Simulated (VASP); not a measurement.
Here is a VASP 6.6.1 calculation.

File INCAR:

```
SYSTEM = SiO2
PREC = Accurate ; ENCUT = 600
EDIFF = 1E-7 ; ISMEAR = 0
SIGMA = 0.1 ; LREAL = .False.
LASPH = .True. ; NELM = 80
ALGO = Normal ; ISIF = 3
LWAVE = .False. ; LCHARG = .False.
GGA = PE ; IBRION = 2
NSW = 80 ; EDIFFG = -0.025
```

The input KPOINTS:

```
regular mesh
0
Gamma
  4 2 2
  0 0 0
```

POSCAR

```
SiO2
1.0
   -0.0545894841     -0.0036680012      4.7181656838
    6.2083673900     -0.0418216363     -0.0697551734
   -0.0418216363      6.1744081898     -0.0046870210
Si O
4 8
Direct
    0.7409325851      0.3437777666      0.0105841279
    0.2477854602      0.6505324519      0.0073198158
    0.0058712149      0.0094627254      0.3469058927
    0.5006246931     -0.0071809881      0.6609619396
    0.5048079876      0.5109189050      0.0990692911
   -0.0141725789      0.4989567855      0.8869039246
    0.8677654613      0.1962239674      0.2032328032
    0.6395007812      0.1883244993      0.8036613895
    0.1210997775      0.8015562864      0.1979052789
    0.3790977649      0.8099806304      0.7983809649
    0.7482519493      0.8934883898      0.4884315370
    0.2584349040      0.1039585806      0.4966430348
```

Potentials or basis: VASP PAW PBE potentials, release 64 (Si, O).

Command:

```sh
$ cat potpaw_PBE.64/Si/POTCAR potpaw_PBE.64/O/POTCAR > POTCAR
$ mpirun -np 1 vasp_std > vasp.out
```

What does it give for the relaxed volume?

14.74 Å³/atom.

What does it give for the band gap on the k mesh?

5.53 eV.

Estimate the space group after relaxing (to 0.1 Å).

P4_122 (No. 91).

Predict the relaxed cell.

a = 4.771 Å, b = 6.086 Å, c = 6.091 Å, α = 90.27°, β = 90.02°, γ = 89.97°.

Forces in eV/Å, atoms in the order of the input:
```
Si   0.000  0.009  0.004
Si   0.006 -0.002  0.014
Si   0.003 -0.016  0.004
Si  -0.006 -0.009 -0.008
O    0.002  0.021  0.011
O    0.014  0.007 -0.004
O   -0.003 -0.010  0.000
O   -0.013  0.014 -0.016
O    0.001 -0.004 -0.003
O   -0.002  0.000  0.014
O   -0.003  0.004 -0.014
O    0.001 -0.013 -0.003
```

Caveat: the k points lie up to 0.52 Å⁻¹ apart in the final cell.

Timing: the PBE cell relaxation behind this (12 atoms in its input) took 15 min on one MPI rank of Intel Xeon 6975P-C (Granite Rapids). The host was shared with other jobs.
